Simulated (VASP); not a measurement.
Here is a VASP 6.6.1 calculation.

INCAR

```
SYSTEM = SnOs
  PREC = Accurate
  ENCUT = 600
  EDIFF = 1E-7
  ISMEAR = 0
  SIGMA = 0.1
  LREAL = .False.
  LASPH = .True.
  NELM = 120
  ALGO = Normal
  ISIF = 3
  LWAVE = .False.
  LCHARG = .False.
  GGA = PE
  IBRION = 2
  NSW = 90
  EDIFFG = -0.04
  GGA_COMPAT = .False.
  NELMIN = 4
```

Contents of KPOINTS:

```
Automatic mesh
0
Gamma
  6 6 6
  0 0 0
```

POSCAR

```
SnOs
1.0
    3.2551596876      0.0000000000      0.0000000000
    0.0000000000      3.2551596876      0.0000000000
    0.0000000000      0.0000000000      3.2551596876
Sn Os
1 1
Direct
    0.5000000000      0.5000000000      0.5000000000
    0.0000000000      0.0000000000      0.0000000000
```

Potentials or basis: VASP PAW PBE potentials, release 64 (Sn_d, Os).

Run with:

```sh
$ cat potpaw_PBE.64/Sn_d/POTCAR potpaw_PBE.64/Os/POTCAR > POTCAR
$ mpirun -np 1 vasp_std > vasp.out
```

**Question.** Estimate the band gap on the k mesh.

**Answer.** Zero (bands 11 and 12 overlap by 0.48 eV).

Final structure:
```
Sn Os
1.0
     3.25516    0.00000    0.00000
     0.00000    3.25516    0.00000
     0.00000    0.00000    3.25516
Sn Os
1 1
Cartesian
  1.6276 1.6276 1.6276
  0.0000 0.0000 0.0000
```

Caveat: the relaxation stopped at its first step, so nothing moved; spin-orbit coupling is left out, which moves the levels of the heavy elements.

Time and hardware: the PBE cell relaxation behind this (2 atoms in its input) took 12 s on one MPI rank of Intel Xeon 8481C. The host was shared with other jobs.
